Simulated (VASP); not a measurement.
# V (Im-3m) in VASP: relaxation of cell and atoms with PBEsol

Aim: the relaxation of cell and atoms of V with PBEsol.

Program: VASP 6.6.1. These are calculated values, not measurements. Logs are shortened: lines on timing, memory, paths and dates and some standing lists are left out, and cuts for length are marked.

### 1 The cell of the first run

The structure is cubic, space group Im-3m (No. 229). Conventional cell: a = 3.030 Å, b = 3.030 Å, c = 3.030 Å, α = 90.00°, β = 90.00°, γ = 90.00°. V (site symmetry m-3m) has 14 V at 2.62 to 3.03 Å within 3.5 Å.

### 2 Relaxation of cell and atoms, PBEsol, collinear spin, ferromagnetic start

The input, INCAR:

```
SYSTEM = V
  PREC = Accurate
  ENCUT = 500
  EDIFF = 1E-7
  ISMEAR = 0
  SIGMA = 0.05
  LREAL = .False.
  LASPH = .True.
  NELM = 200
  ALGO = Normal
  ISIF = 3
  LWAVE = .False.
  LCHARG = .False.
  ISPIN = 2
  MAGMOM = 1.5 1.5
  LORBIT = 11
  LMAXMIX = 4
  GGA = PS
  IBRION = 2
  NSW = 80
  EDIFFG = -0.03
  GGA_COMPAT = .False.
  NELMIN = 4
```

The input, KPOINTS:

```
Automatic mesh
0
Gamma
  7 7 7
  0 0 0
```

The input, POSCAR:

```
V
1.0
    3.0300000000      0.0000000000      0.0000000000
    0.0000000000      3.0300000000      0.0000000000
    0.0000000000      0.0000000000      3.0300000000
V
2
Direct
    0.0000000000      0.0000000000      0.0000000000
    0.5000000000      0.5000000000      0.5000000000
```

Potentials or basis: VASP PAW PBE potentials, release 64 (V_sv).

Launch:

```bash
$ cat potpaw_PBE.64/V_sv/POTCAR > POTCAR
$ mpirun -np 1 vasp_std > vasp.out
```

OUTCAR:

```text
SYSTEM = V
   PREC = Accurate
   ENCUT = 500
   EDIFF = 1E-7
   ISMEAR = 0
   LREAL = .False.
   LASPH = .True.
   NELM = 200
   ISIF = 3
   ISPIN = 2
   LORBIT = 11
   GGA = PS
   IBRION = 2
   NSW = 80
   EDIFFG = -0.03
   NELMIN = 4

 ion  position               nearest neighbor table
   1  0.000  0.000  0.000-   2 2.62   2 2.62   2 2.62   2 2.62   2 2.62   2 2.62   2 2.62   2 2.62

   2  0.500  0.500  0.500-   1 2.62   1 2.62   1 2.62   1 2.62   1 2.62   1 2.62   1 2.62   1 2.62

  LATTYP: Found a simple cubic cell.
 ALAT       =     3.0300000000

  Lattice vectors:

 A1 = (   3.0300000000,   0.0000000000,   0.0000000000)
 A2 = (   0.0000000000,   3.0300000000,   0.0000000000)
 A3 = (   0.0000000000,   0.0000000000,   3.0300000000)

Analysis of symmetry for initial positions (statically):
=====================================================================
 Subroutine PRICEL returns following result:

  LATTYP: Found a body centered cubic cell.
 ALAT       =     3.0300000000

  Lattice vectors:

 A1 = (   1.5150000000,   1.5150000000,  -1.5150000000)
 A2 = (  -1.5150000000,   1.5150000000,   1.5150000000)
 A3 = (   1.5150000000,  -1.5150000000,   1.5150000000)

   2 primitive cells build up your supercell.

 Routine SETGRP: Setting up the symmetry group for a
 simple cubic supercell.

 Subroutine GETGRP returns: Found 48 space group operations
 (whereof 48 operations were pure point group operations)
 out of a pool of 48 trial point group operations.

The static configuration has the point symmetry O_h .

Analysis of symmetry for dynamics (positions and initial velocities):
=====================================================================
 Subroutine PRICEL returns following result:

  LATTYP: Found a body centered cubic cell.
 ALAT       =     3.0300000000

  Lattice vectors:

 A1 = (   1.5150000000,   1.5150000000,  -1.5150000000)
 A2 = (  -1.5150000000,   1.5150000000,   1.5150000000)
 A3 = (   1.5150000000,  -1.5150000000,   1.5150000000)

   2 primitive cells build up your supercell.

 Routine SETGRP: Setting up the symmetry group for a
 simple cubic supercell.

 Subroutine GETGRP returns: Found 48 space group operations
 (whereof 48 operations were pure point group operations)
 out of a pool of 48 trial point group operations.

The dynamic configuration has the point symmetry O_h .

Analysis of structural, dynamic, and magnetic symmetry:
=====================================================================
 Subroutine PRICEL returns following result:

  LATTYP: Found a body centered cubic cell.
 ALAT       =     3.0300000000

  Lattice vectors:

 A1 = (   1.5150000000,   1.5150000000,  -1.5150000000)
 A2 = (  -1.5150000000,   1.5150000000,   1.5150000000)
 A3 = (   1.5150000000,  -1.5150000000,   1.5150000000)

   2 primitive cells build up your supercell.

 Routine SETGRP: Setting up the symmetry group for a
 simple cubic supercell.

 Subroutine GETGRP returns: Found 48 space group operations
 (whereof 48 operations were pure point group operations)
 out of a pool of 48 trial point group operations.

The overall configuration has the point symmetry O_h .

 Subroutine INISYM returns: Found 48 space group operations
 (whereof 48 operations are pure point group operations),
 and found     2 'primitive' translations

----------------------------------------------------------------------------------------

                                     Primitive cell

  volume of cell :      13.9091

  direct lattice vectors                    reciprocal lattice vectors
     1.515000000  1.515000000 -1.515000000     0.330033003  0.330033003  0.000000000
    -1.515000000  1.515000000  1.515000000     0.000000000  0.330033003  0.330033003
     1.515000000 -1.515000000  1.515000000     0.330033003  0.000000000  0.330033003

  length of vectors
     2.624056973  2.624056973  2.624056973     0.466737149  0.466737149  0.466737149

  position of ions in fractional coordinates (direct lattice)
     0.000000000  0.000000000  0.000000000

  ion indices of the primitive-cell ions
   primitive index   ion index
                 1           1

----------------------------------------------------------------------------------------

 KPOINTS: Automatic mesh

Automatic generation of k-mesh.
 Grid dimensions read from file:
 generate k-points for:    7    7    7

 Generating k-lattice:

  Cartesian coordinates                     Fractional coordinates (reciprocal lattice)
     0.047147572  0.000000000  0.000000000     0.142857143  0.000000000  0.000000000
     0.000000000  0.047147572  0.000000000     0.000000000  0.142857143  0.000000000
     0.000000000  0.000000000  0.047147572     0.000000000  0.000000000  0.142857143

  Length of vectors
     0.047147572  0.047147572  0.047147572

  Shift w.r.t. Gamma in fractional coordinates (k-lattice)
     0.000000000  0.000000000  0.000000000

 Subroutine IBZKPT returns following result:
 ===========================================

 Found     20 irreducible k-points:

 Following reciprocal coordinates:
            Coordinates               Weight
  0.000000  0.000000  0.000000      1.000000
  0.142857  0.000000  0.000000      6.000000
  0.285714  0.000000  0.000000      6.000000
  0.428571  0.000000  0.000000      6.000000
  0.142857  0.142857  0.000000     12.000000
  0.285714  0.142857  0.000000     24.000000
[... 12 lines left out ...]
  0.428571  0.428571  0.285714     24.000000
  0.428571  0.428571  0.428571      8.000000
   k-points           NKPTS =     20   k-points in BZ     NKDIM =     20   number of bands    NBANDS=     19
   number of dos      NEDOS =    301   number of ions     NIONS =      2
   total plane-waves  NPLWV =  13824
   dimension x,y,z NGX =    24 NGY =   24 NGZ =   24
   dimension x,y,z NGXF=    48 NGYF=   48 NGZF=   48
   ions per type =               2
   NGX,Y,Z   is equivalent  to a cutoff of  13.17, 13.17, 13.17 a.u.
   NGXF,Y,Z  is equivalent  to a cutoff of  26.34, 26.34, 26.34 a.u.
 SYSTEM =  V
   PREC   = accura    normal or accurate (medium, high low for compatibility)
   ISTART =      0    job   : 0-new  1-cont  2-samecut
   ICHARG =      2    charge: 1-file 2-atom 10-const
   ISPIN  =      2    spin polarized calculation?
   LNONCOLLINEAR =      F non collinear calculations
   LSORBIT =      F    spin-orbit coupling
   LASPH  =      T    aspherical Exc in radial PAW
   ENCUT  =  500.0 eV  36.75 Ry    6.06 a.u.   5.52  5.52  5.52*2*pi/ulx,y,z
   NELM   =    200;   NELMIN=  4; NELMDL= -5     # of ELM steps
   EDIFF  = 0.1E-06   stopping-criterion for ELM
   LREAL  =      F    real-space projection
   EDIFFG = -.3E-01   stopping-criterion for IOM
   NSW    =     80    number of steps for IOM
   IBRION =      2    ionic relax: 0-MD 1-quasi-New 2-CG
   NFREE  =      1    steps in history (QN), initial steepest desc. (CG)
   ISIF   =      3    stress and relaxation
   ISYM   =      2    0-nonsym 1-usesym 2-fastsym
   POTIM  = 0.5000    time-step for ionic-motion
   TEBEG  =    0.0;   TEEND  =   0.0 temperature during run
   PSTRESS=    0.0 pullay stress
   NELECT =      26.0000    total number of electrons
   NUPDOWN=      -1.0000    fix difference up-down
   EMIN   =  10.00;   EMAX   =-10.00  energy-range for DOS
   EFERMI =   0.00;   METHOD = LEGACY
   ISMEAR =     0;   SIGMA  =   0.05  broadening in eV -4-tet -1-fermi 0-gaus
   EFERMI_NEDOS =   21; number of points for ismear=-14 and -15
   IALGO  =     38    algorithm
   IMIX   =      4    mixing-type and parameters
     AMIX     =   0.40;   BMIX     =  1.00
     AMIX_MAG =   1.60;   BMIX_MAG =  1.00
  volume/ion in A,a.u.               =      13.91        93.86
  Fermi-wavevector in a.u.,A,eV,Ry     =   1.600626  3.024745 34.858194  2.562005
  Thomas-Fermi vector in A             =   2.697733
   LORBIT       =     11    0 simple, 1 ext, 2 COOP (PROOUT), +10 PAW based schemes
   GGA     = PS    functional components
   LHFCALC =     F    Hartree Fock is set to
   AEXX    =    0.0000 exact exchange contribution
   IVDW    =     0    specifies the selected vdW correction
   LEPSILON=     F    determine dielectric tensor
   LRPA    =     F    only Hartree local field effects (RPA)
 conjugate gradient relaxation of ions
 spin polarized calculation
 Gauss-broadening in eV      SIGMA  =   0.05
  energy-cutoff  :      500.00
  volume of cell :       27.82
 maximum number of plane-waves:       739
 NGX is ok and might be reduce to    24

--------------------------------------- Ionic step        1  -------------------------------------------

 number of electron      25.9999991 magnetization       0.0002143

 Free energy of the ion-electron system (eV)
  ---------------------------------------------------
  ext. energy  EPLUGINS =         0.00000000
  ---------------------------------------------------
  free energy    TOTEN  =       -19.21088807 eV

  energy without entropy =      -19.20543750  energy(sigma->0) =      -19.20816279

------------------------ aborting loop because EDIFF is reached ----------------------------------------

  FORCE on cell =-STRESS in cart. coord.  units (eV):
  Direction    XX          YY          ZZ          XY          YZ          ZX
  --------------------------------------------------------------------------------------
  -------------------------------------------------------------------------------------
  Total       -2.1197520     -2.1197520     -2.1197520      0.0000000      0.0000000     -0.0000000
  in kB     -122.0865285   -122.0865285   -122.0865285      0.0000000      0.0000000     -0.0000000
  external PRESSURE =    -122.0865285 kB  Pullay stress =       0.0000000 kB

 VOLUME and BASIS-vectors are now :
 -----------------------------------------------------------------------------
  energy-cutoff  :      500.00
  volume of cell :       27.82
      direct lattice vectors                 reciprocal lattice vectors
     3.030000000  0.000000000  0.000000000     0.330033003  0.000000000  0.000000000
     0.000000000  3.030000000  0.000000000     0.000000000  0.330033003  0.000000000
     0.000000000  0.000000000  3.030000000     0.000000000  0.000000000  0.330033003
[... 8 lines left out ...]
  FREE ENERGIE OF THE ION-ELECTRON SYSTEM (eV)
  ---------------------------------------------------
  free  energy   TOTEN  =       -19.2108880676 eV

  energy  without entropy=      -19.2054375046  energy(sigma->0) =      -19.20816279

--------------------------------------- Ionic step        2  -------------------------------------------

 number of electron      25.9999989 magnetization      -0.0000001

 number of electron      25.9999989 magnetization       0.0000000

 E-fermi :  11.1334     XC(G=0): -13.7660

 val. band max:       11.1135487957   @ k =   0.4286   0.1429   0.0000
 cond. band min:      11.1818035571   @ k =   0.2857   0.2857   0.0000
 fundamental gap:      0.0682547614
 Fermi energy:        11.1333832978

 spin component 1

 k-point     1 :       0.0000    0.0000    0.0000
  band No.  band energies     occupation
      1     -52.1755      1.00000
      2     -51.6285      1.00000
      3     -26.2202      1.00000
      4     -26.2202      1.00000
      5     -26.2202      1.00000
      6     -25.3229      1.00000
[... 11 lines left out ...]
     18      15.5665      0.00000
     19      15.5665      0.00000
[... 888 lines left out ...]
  FREE ENERGIE OF THE ION-ELECTRON SYSTEM (eV)
  ---------------------------------------------------
  free  energy   TOTEN  =       -19.1506106630 eV

  energy  without entropy=      -19.1476800698  energy(sigma->0) =      -19.14914537

--------------------------------------- Ionic step        3  -------------------------------------------

 number of electron      26.0000008 magnetization      -0.0000001

 number of electron      26.0000008 magnetization       0.0000001

 Free energy of the ion-electron system (eV)
  ---------------------------------------------------
  ext. energy  EPLUGINS =         0.00000000
  ---------------------------------------------------
  free energy    TOTEN  =       -19.28622239 eV

  energy without entropy =      -19.28193097  energy(sigma->0) =      -19.28407668

 E-fermi :   9.9943     XC(G=0): -13.2564

 val. band max:        9.9854087355   @ k =   0.4286   0.1429   0.0000
 cond. band min:      10.0094436731   @ k =   0.4286   0.0000   0.0000
 fundamental gap:      0.0240349376
 Fermi energy:         9.9943479364

 spin component 1

 k-point     1 :       0.0000    0.0000    0.0000
  band No.  band energies     occupation
      1     -53.4305      1.00000
      2     -53.0402      1.00000
      3     -27.4607      1.00000
      4     -27.4607      1.00000
      5     -27.4607      1.00000
      6     -26.7691      1.00000
[... 11 lines left out ...]
     18      13.9267      0.00000
     19      13.9267      0.00000
[... 881 lines left out ...]
 POSITION                                       TOTAL-FORCE (eV/Angst)
 -----------------------------------------------------------------------------------
      0.00000      0.00000      0.00000        -0.000000     -0.000000      0.000000
      1.48113      1.48113      1.48113         0.000000      0.000000      0.000000
 -----------------------------------------------------------------------------------
    total drift:                                0.000000      0.000000     -0.000000

  FREE ENERGIE OF THE ION-ELECTRON SYSTEM (eV)
  ---------------------------------------------------
  free  energy   TOTEN  =       -19.2862223940 eV

  energy  without entropy=      -19.2819309702  energy(sigma->0) =      -19.28407668

 reached required accuracy - stopping structural energy minimisation

 total charge

# of ion       s       p       d       tot
------------------------------------------
    1        2.354   6.237   3.129  11.721
    2        2.354   6.237   3.129  11.721
--------------------------------------------------
tot          4.708  12.475   6.258  23.441

 magnetization (x)

# of ion       s       p       d       tot
------------------------------------------
    1        0.000   0.000  -0.000  -0.000
    2        0.000   0.000  -0.000  -0.000
--------------------------------------------------
tot          0.000   0.000  -0.000  -0.000
```

Wall time 100 s (1 thread of Intel Xeon 8481C, shared host); peak memory 0.15 GiB.

Results:

```
Free energy                                           : -19.2862 eV
Relaxed volume                                        : 13.00 Å³/atom
Relaxed cell                                          : a = 2.962 Å, b = 2.962 Å, c = 2.962 Å, α = 90.00°, β = 90.00°, γ = 90.00°
Space group after relaxing (to 0.1 Å)                 : Im-3m (No. 229)
Energy gained by relaxing                             : 37.7 meV/atom
Ionic steps                                           : 3
Pressure after relaxing                               : -0.3 GPa
Band gap on the k mesh                                : zero (filled and empty bands overlap)
Net moment                                            : 0.00 μB per cell
Valence electrons inside the program's atomic spheres : V 11.72
```

The path:
```tsv
step	energy change (eV)	largest force (eV/Å)	pressure (GPa)	volume (Å³)
1	0.0000	0.0000	-12.21	27.82
2	0.0603	0.0000	21.32	23.77
3	-0.0753	0.0000	-0.29	25.99
```

Final structure:
```xyz
2
Lattice="2.9623 0.0000 0.0000 0.0000 2.9623 0.0000 0.0000 0.0000 2.9623" Properties=species:S:1:pos:R:3 pbc="T T T"
V     0.0000    0.0000    0.0000
V     1.4811    1.4811    1.4811
```

Caveat: the moments typed at the start vanished in this run; the PAW data sets were made with another functional, which shifts forces and pressure a little.

The gap in the log of VASP goes by the Fermi energy; the results here count the filled bands.